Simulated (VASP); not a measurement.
# AlAs in VASP: a series of runs

The runs below take AlAs through single point, with PBE+D3(BJ).

Everything below comes from runs of VASP 6.6.1. Logs are shortened: lines on timing, memory, paths and dates and some standing lists are left out, and cuts for length are marked.

### 1 The cell of the first run

The cell holds a slab with vacuum, 4 atoms: a = 4.038 Å, b = 4.038 Å, c = 18.417 Å, α = 90.00°, β = 90.00°, γ = 120.00°.

### 2 Single point, PBE+D3(BJ) (layers slid over each other)

Input file INCAR:

```
  ALGO = Normal
  DIPOL = 0.5 0.5 0.377
  EDIFF = 1E-6
  ENCUT = 400
  GGA = PE
  GGA_COMPAT = False
  IDIPOL = 3
  ISIF = 2
  ISMEAR = 0
  IVDW = 12
  LASPH = True
  LCHARG = False
  LDIPOL = True
  LREAL = False
  LWAVE = False
  NBANDS = 16
  NELM = 120
  NELMDL = -8
  PREC = Accurate
  SIGMA = 0.05
```

Input file KPOINTS:

```
k-points
0
Gamma
  9 9 1
```

Input file POSCAR:

```
AlAs
1.0
    4.0381638196      0.0000000000      0.0000000000
   -2.0190819098      3.4971524524      0.0000000000
    0.0000000000      0.0000000000     18.4172774201
Al As
2 2
Direct
    0.3333333333      0.6666666667      0.2692384220
    1.1111111111      0.4444444444      0.5096995178
    0.6666666667      0.3333333333      0.2443357885
    0.7777777778      0.7777777778      0.4847968843
```

Potentials or basis: VASP PAW PBE potentials, release 64 (Al, As).

Started as:

```console
> cat potpaw_PBE.64/Al/POTCAR potpaw_PBE.64/As/POTCAR > POTCAR
> mpirun -np 1 vasp_std > vasp.out
```

OUTCAR:

```text
EDIFF = 1E-6
   ENCUT = 400
   GGA = PE
   ISIF = 2
   ISMEAR = 0
   IVDW = 12
   LASPH = True
   LREAL = False
   NELM = 120
   NELMDL = -8
   PREC = Accurate
 IVDW          = 12

 ion  position               nearest neighbor table
   1  0.333  0.667  0.269-   3 2.38   3 2.38   3 2.38
   2  0.111  0.444  0.510-   4 2.38   4 2.38   4 2.38
   3  0.667  0.333  0.244-   1 2.38   1 2.38   1 2.38
   4  0.778  0.778  0.485-   2 2.38   2 2.38   2 2.38

  LATTYP: Found a hexagonal cell.
 ALAT       =     4.0381638196
 C/A-ratio  =     4.5608049210

  Lattice vectors:

 A1 = (   4.0381638196,   0.0000000000,   0.0000000000)
 A2 = (  -2.0190819098,   3.4971524524,   0.0000000000)
 A3 = (   0.0000000000,   0.0000000000,  18.4172774201)

Analysis of symmetry for initial positions (statically):
=====================================================================
 Subroutine PRICEL returns:
 Original cell was already a primitive cell.

 Routine SETGRP: Setting up the symmetry group for a
 hexagonal supercell.

 Subroutine GETGRP returns: Found  1 space group operations
 (whereof  1 operations were pure point group operations)
 out of a pool of 24 trial point group operations.

The static configuration has the point symmetry C_1 .

Analysis of symmetry for dynamics (positions and initial velocities):
=====================================================================
 Subroutine PRICEL returns:
 Original cell was already a primitive cell.

 Routine SETGRP: Setting up the symmetry group for a
 hexagonal supercell.

 Subroutine GETGRP returns: Found  1 space group operations
 (whereof  1 operations were pure point group operations)
 out of a pool of 24 trial point group operations.

The dynamic configuration has the point symmetry C_1 .

 Subroutine INISYM returns: Found  1 space group operations
 (whereof  1 operations are pure point group operations),
 and found     1 'primitive' translations

----------------------------------------------------------------------------------------

                                     Primitive cell

  volume of cell :     260.0902

  direct lattice vectors                    reciprocal lattice vectors
     4.038163820  0.000000000  0.000000000     0.247637304  0.142973464  0.000000000
    -2.019081910  3.497152452  0.000000000     0.000000000  0.285946928  0.000000000
     0.000000000  0.000000000 18.417277420     0.000000000  0.000000000  0.054296842

  length of vectors
     4.038163820  4.038163820 18.417277420     0.285946928  0.285946928  0.054296842

  position of ions in fractional coordinates (direct lattice)
     0.333333333  0.666666667  0.269238422
     0.111111111  0.444444444  0.509699518
     0.666666667  0.333333333  0.244335789
     0.777777778  0.777777778  0.484796884

  ion indices of the primitive-cell ions
   primitive index   ion index
                 1           1
                 2           2
                 3           3
                 4           4

----------------------------------------------------------------------------------------

 KPOINTS: k-points

Automatic generation of k-mesh.
 Grid dimensions read from file:
 generate k-points for:    9    9    1

 Generating k-lattice:

  Cartesian coordinates                     Fractional coordinates (reciprocal lattice)
     0.027515256  0.015885940  0.000000000     0.111111111  0.000000000  0.000000000
     0.000000000  0.031771881  0.000000000     0.000000000  0.111111111  0.000000000
     0.000000000  0.000000000  0.054296842     0.000000000  0.000000000  1.000000000

  Length of vectors
     0.031771881  0.031771881  0.054296842

  Shift w.r.t. Gamma in fractional coordinates (k-lattice)
     0.000000000  0.000000000  0.000000000

 Subroutine IBZKPT returns following result:
 ===========================================

 Found     41 irreducible k-points:

 Following reciprocal coordinates:
            Coordinates               Weight
  0.000000  0.000000  0.000000      1.000000
  0.111111  0.000000  0.000000      2.000000
  0.000000  0.111111  0.000000      2.000000
 -0.111111  0.111111  0.000000      2.000000
  0.222222  0.000000  0.000000      2.000000
  0.000000  0.222222  0.000000      2.000000
[... 16 lines left out ...]
  0.333333  0.111111  0.000000      2.000000
 -0.111111  0.444444  0.000000      2.000000
 [... further k-points ...]
   k-points           NKPTS =     41   k-points in BZ     NKDIM =     41   number of bands    NBANDS=     16
   number of dos      NEDOS =    301   number of ions     NIONS =      4
   total plane-waves  NPLWV =  94080
   dimension x,y,z NGX =    28 NGY =   28 NGZ =  120
   dimension x,y,z NGXF=    56 NGYF=   56 NGZF=  240
   ions per type =               2   2
   NGX,Y,Z   is equivalent  to a cutoff of  11.53, 11.53, 10.83 a.u.
   NGXF,Y,Z  is equivalent  to a cutoff of  23.05, 23.05, 21.66 a.u.
 SYSTEM =  unknown system
   PREC   = accura    normal or accurate (medium, high low for compatibility)
   ISTART =      0    job   : 0-new  1-cont  2-samecut
   ICHARG =      2    charge: 1-file 2-atom 10-const
   ISPIN  =      1    spin polarized calculation?
   LNONCOLLINEAR =      F non collinear calculations
   LSORBIT =      F    spin-orbit coupling
   LASPH  =      T    aspherical Exc in radial PAW
   ENCUT  =  400.0 eV  29.40 Ry    5.42 a.u.   6.59  6.59 30.03*2*pi/ulx,y,z
   NELM   =    120;   NELMIN=  2; NELMDL= -8     # of ELM steps
   EDIFF  = 0.1E-05   stopping-criterion for ELM
   LREAL  =      F    real-space projection
   EDIFFG = 0.1E-04   stopping-criterion for IOM
   NSW    =      0    number of steps for IOM
   IBRION =     -1    ionic relax: 0-MD 1-quasi-New 2-CG
   NFREE  =      0    steps in history (QN), initial steepest desc. (CG)
   ISIF   =      2    stress and relaxation
   ISYM   =      2    0-nonsym 1-usesym 2-fastsym
   POTIM  = 0.5000    time-step for ionic-motion
   TEBEG  =    0.0;   TEEND  =   0.0 temperature during run
   PSTRESS=    0.0 pullay stress
   NELECT =      16.0000    total number of electrons
   NUPDOWN=      -1.0000    fix difference up-down
   EMIN   =  10.00;   EMAX   =-10.00  energy-range for DOS
   EFERMI =   0.00;   METHOD = LEGACY
   ISMEAR =     0;   SIGMA  =   0.05  broadening in eV -4-tet -1-fermi 0-gaus
   EFERMI_NEDOS =   21; number of points for ismear=-14 and -15
   IALGO  =     38    algorithm
   IMIX   =      4    mixing-type and parameters
     AMIX     =   0.40;   BMIX     =  1.00
     AMIX_MAG =   1.60;   BMIX_MAG =  1.00
  volume/ion in A,a.u.               =      65.02       438.79
  Fermi-wavevector in a.u.,A,eV,Ry     =   0.646259  1.221253  5.682489  0.417651
  Thomas-Fermi vector in A             =   1.714184
   LORBIT       =      0    0 simple, 1 ext, 2 COOP (PROOUT), +10 PAW based schemes
   GGA     = PE    functional components
   LHFCALC =     F    Hartree Fock is set to
   AEXX    =    0.0000 exact exchange contribution
   IVDW    =    12    specifies the selected vdW correction
   LEPSILON=     F    determine dielectric tensor
   LRPA    =     F    only Hartree local field effects (RPA)
 non-spin polarized calculation
 Gauss-broadening in eV      SIGMA  =   0.05
  energy-cutoff  :      400.00
  volume of cell :      260.09
 maximum number of plane-waves:      4789
   NGX = 13   NGY = 13   NGZ = 61

 number of electron      15.9999999 magnetization

 dipolmoment           0.000000      0.000000     -0.125704 electrons x Angstroem

 Free energy of the ion-electron system (eV)
  ---------------------------------------------------
  ext. energy  EPLUGINS =         0.00000000
  ---------------------------------------------------
  free energy    TOTEN  =       -16.78016001 eV

  energy without entropy =      -16.78016001  energy(sigma->0) =      -16.78016001

 E-fermi :  -1.4555     XC(G=0):  -4.1185

 val. band max:       -1.6698404054   @ k =   0.3333   0.3333   0.0000
 cond. band min:      -0.6942772585   @ k =   0.0000   0.0000   0.0000
 fundamental gap:      0.9755631468
 Fermi energy:        -1.4555483541

 k-point     1 :       0.0000    0.0000    0.0000
  band No.  band energies     occupation
      1     -13.3644      2.00000
      2     -12.5475      2.00000
      3      -4.7357      2.00000
      4      -3.5779      2.00000
      5      -3.0191      2.00000
      6      -3.0092      2.00000
[... 8 lines left out ...]
     15       3.0343      0.00000
     16       3.1030      0.00000

 k-point     2 :       0.1111    0.0000    0.0000
  band No.  band energies     occupation
      1     -13.2651      2.00000
      2     -12.4483      2.00000
      3      -4.6726      2.00000
      4      -3.9921      2.00000
      5      -3.4570      2.00000
      6      -3.1830      2.00000
[... 8 lines left out ...]
     15       2.9951      0.00000
     16       3.2307      0.00000

 k-point     3 :       0.0000    0.1111    0.0000
  band No.  band energies     occupation
      1     -13.2653      2.00000
      2     -12.4484      2.00000
      3      -4.6772      2.00000
      4      -3.9732      2.00000
      5      -3.4640      2.00000
      6      -3.1904      2.00000
[... 8 lines left out ...]
     15       3.1078      0.00000
     16       3.1307      0.00000

 k-point     4 :      -0.1111    0.1111    0.0000
  band No.  band energies     occupation
      1     -13.2652      2.00000
      2     -12.4484      2.00000
      3      -4.6735      2.00000
      4      -3.9878      2.00000
      5      -3.4574      2.00000
      6      -3.1863      2.00000
[... 8 lines left out ...]
     15       3.0571      0.00000
     16       3.1548      0.00000

 k-point     5 :       0.2222    0.0000    0.0000
  band No.  band energies     occupation
      1     -12.9867      2.00000
      2     -12.1704      2.00000
      3      -5.5182      2.00000
      4      -4.7440      2.00000
      5      -4.0686      2.00000
      6      -3.5507      2.00000
[... 8 lines left out ...]
     15       3.7339      0.00000
     16       3.8277      0.00000

 k-point     6 :       0.0000    0.2222    0.0000
  band No.  band energies     occupation
      1     -12.9873      2.00000
      2     -12.1707      2.00000
      3      -5.5092      2.00000
      4      -4.7480      2.00000
      5      -4.0597      2.00000
      6      -3.5568      2.00000
[... 8 lines left out ...]
     15       3.7487      0.00000
     16       3.8318      0.00000
[... 267 lines left out ...]
 k-point    21 :       0.1111    0.2222    0.0000
  band No.  band energies     occupation
      1     -12.7410      2.00000
      2     -11.9248      2.00000
      3      -6.2394      2.00000
      4      -5.4416      2.00000
      5      -4.1080      2.00000
      6      -3.7756      2.00000
[... 8 lines left out ...]
     15       3.6743      0.00000
     16       4.2497      0.00000

 k-point    22 :       0.3333   -0.1111    0.0000
  band No.  band energies     occupation
      1     -12.7401      2.00000
      2     -11.9245      2.00000
      3      -6.2510      2.00000
      4      -5.4376      2.00000
      5      -4.1018      2.00000
      6      -3.7837      2.00000
[... 8 lines left out ...]
     15       3.6490      0.00000
     16       4.2810      0.00000

 k-point    23 :       0.3333    0.1111    0.0000
  band No.  band energies     occupation
      1     -12.3757      2.00000
      2     -11.5607      2.00000
      3      -7.1840      2.00000
      4      -6.3637      2.00000
      5      -4.4749      2.00000
      6      -3.6731      2.00000
[... 8 lines left out ...]
     15       4.5822      0.00000
     16       4.9043      0.00000

 k-point    24 :      -0.1111    0.4444    0.0000
  band No.  band energies     occupation
      1     -12.3773      2.00000
      2     -11.5616      2.00000
      3      -7.1697      2.00000
      4      -6.3673      2.00000
      5      -4.4805      2.00000
      6      -3.6689      2.00000
[... 8 lines left out ...]
     15       4.5329      0.00000
     16       4.8117      0.00000

 [... further k-points ...]

------------------------ aborting loop because EDIFF is reached ----------------------------------------

 vacuum level on the upper side and lower side of the slab       (xc-potential included)        -0.792         0.764

 Edisp (eV)   -0.68798

 E8    (eV) :    -0.3078

  FORCE on cell =-STRESS in cart. coord.  units (eV):
  Direction    XX          YY          ZZ          XY          YZ          ZX
  --------------------------------------------------------------------------------------
  -------------------------------------------------------------------------------------
  Total      -0.01662     0.05985    -0.56219    -0.06003     0.05706    -0.07930
  in kB      -0.10239     0.36871    -3.46314    -0.36978     0.35150    -0.48847
  external pressure =       -1.07 kB  Pullay stress =        0.00 kB

 VOLUME and BASIS-vectors are now :
 -----------------------------------------------------------------------------
  energy-cutoff  :      400.00
  volume of cell :      260.09
      direct lattice vectors                 reciprocal lattice vectors
     4.038163820  0.000000000  0.000000000     0.247637304  0.142973464  0.000000000
    -2.019081910  3.497152452  0.000000000     0.000000000  0.285946928  0.000000000
     0.000000000  0.000000000 18.417277420     0.000000000  0.000000000  0.054296842

 POSITION                                       TOTAL-FORCE (eV/Angst)
 -----------------------------------------------------------------------------------
     -0.00000      2.33143      4.95864         0.015995      0.020014      0.111004
     -0.44868      1.55429      9.38728        -0.006770     -0.020656     -0.027984
      2.01908      1.16572      4.50000         0.002914     -0.032960      0.020401
      1.57040      2.72001      8.92864        -0.012139      0.033602     -0.103421
 -----------------------------------------------------------------------------------
    total drift:                               -0.000039      0.000037     -0.000087

  FREE ENERGIE OF THE ION-ELECTRON SYSTEM (eV)
  ---------------------------------------------------
  free  energy   TOTEN  =       -17.4681373866 eV

  energy  without entropy=      -17.4681373866  energy(sigma->0) =      -17.46813739

 vacuum level on the upper side and lower side of the slab         2.307         3.918
```

It took 4.3 min on 1 thread of Intel Xeon 8481C, shared host; peak memory 0.35 GiB.

Results:

| Property | Result |
| --- | --- |
| Free energy | -17.4681 eV |
| Largest force | 0.114 eV/Å |
| Band gap on the k mesh | 0.98 eV (least direct gap 1.19 eV) |
| Dispersion energy per atom | -0.172 eV |

Forces in eV/Å, atoms in the order of the input:
```
Al   0.016  0.020  0.111
Al  -0.007 -0.021 -0.028
As   0.003 -0.033  0.020
As  -0.012  0.034 -0.103
```

Caveat: the cell differs from its parent crystal (layers slid over each other).

### 3 Single point, PBE+D3(BJ) (layers slid over each other)

Input file INCAR:

```
SYSTEM = AlAs
  PREC = Accurate
  ENCUT = 400
  EDIFF = 1E-6
  ISMEAR = 0
  SIGMA = 0.05
  LREAL = .FALSE.
  LASPH = .TRUE.
  NELM = 120
  ALGO = Normal
  ISIF = 2
  LWAVE = .FALSE.
  LCHARG = .TRUE.
  LDIPOL = .TRUE.
  IDIPOL = 3
  DIPOL = 0.5 0.5 0.377
  GGA = PE
  IVDW = 12
  LELF = .TRUE.
  LVHAR = .TRUE.
  LVACPOTAV = .TRUE.
  NBANDS = 16
  GGA_COMPAT = .FALSE.
  NELMDL = -8
```

Input file KPOINTS:

```
regular mesh
0
G
  9 9 1
  0 0 0
```

Input file POSCAR:

```
AlAs
1.0
    4.0381638196      0.0000000000      0.0000000000
   -2.0190819098      3.4971524524      0.0000000000
    0.0000000000      0.0000000000     18.4172774201
Al As
2 2
Direct
    0.3333333333      0.6666666667      0.2692384220
    0.6666666667      0.5555555556      0.5096995178
    0.6666666667      0.3333333333      0.2443357885
    0.3333333333      0.8888888889      0.4847968843
```

Potentials or basis: VASP PAW PBE potentials, release 64 (Al, As).

Started as:

```console
> cat potpaw_PBE.64/Al/POTCAR potpaw_PBE.64/As/POTCAR > POTCAR
> mpirun -np 1 vasp_std > vasp.out
```

Wall time 4.5 min (1 thread of Intel Xeon 8481C, shared host); peak memory 0.35 GiB.

It converged, with:

```yaml
Free_energy: -17.4851 eV
Largest_force: 0.145 eV/Å
Band_gap_on_the_k_mesh: 0.92 eV (least direct gap 1.22 eV)
Dispersion_energy_per_atom: -0.172 eV
```

Forces in eV/Å, atoms in the order of the input:
```
Al  -0.017  0.011  0.144
Al   0.011  0.003 -0.058
As   0.007  0.030  0.020
As  -0.001 -0.044 -0.106
```

Levels at points of the mesh, in eV from the valence-band top:
```csv
k point,band 4,band 5,band 6,band 7,band 8,band 9,band 10,band 11,band 12,band 13
"(0.00, 0.00, 0.00)",-1.90,-1.45,-1.44,-0.51,-0.50,0.92,1.89,2.86,3.86,3.87
```

Caveat: the cell differs from its parent crystal (layers slid over each other).
